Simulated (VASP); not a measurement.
# GaAs (zincblende type): single point with LDA

Crystal: GaAs (zincblende type).

```
Ga As
1.0
     0.00000    2.74454    2.74454
     2.74454    0.00000    2.74454
     2.74454    2.74454    0.00000
Ga As
1 1
Direct
  0.00000 0.00000 0.00000
  0.25000 0.25000 0.25000
```

```yaml
Program: VASP 6.6.1
Task: single point
Functional: LDA
Potentials_or_basis: VASP PAW LDA potentials, release 64 (Ga_d, As)
Cutoff: 500 eV
k_mesh: 13 × 13 × 13
Occupations: fermi-dirac, width 0.08 eV
Spin: no spin polarisation
Dipole_correction: no
Further_INCAR_settings: ALGO = Normal; EDIFF = 1e-06; NBANDS = 16
```

| Property | Result |
| --- | --- |
| Pressure | 5.7 GPa |
| Band gap on the k mesh | 1.02 eV |

Levels at points of the mesh, in eV from the valence-band top:
```tsv
k point	band 7	band 8	band 9	band 10	band 11	band 12
(0.00, 0.00, 0.00)	0.00	0.00	0.00	1.02	3.69	3.69
```

Wall time 24 s on 1 thread of Intel Xeon 8481C (shared host), peak memory 0.18 GiB.

Caveat: the cell stands under pressure; an odd mesh through Γ misses points on the zone boundary, where band edges can lie.
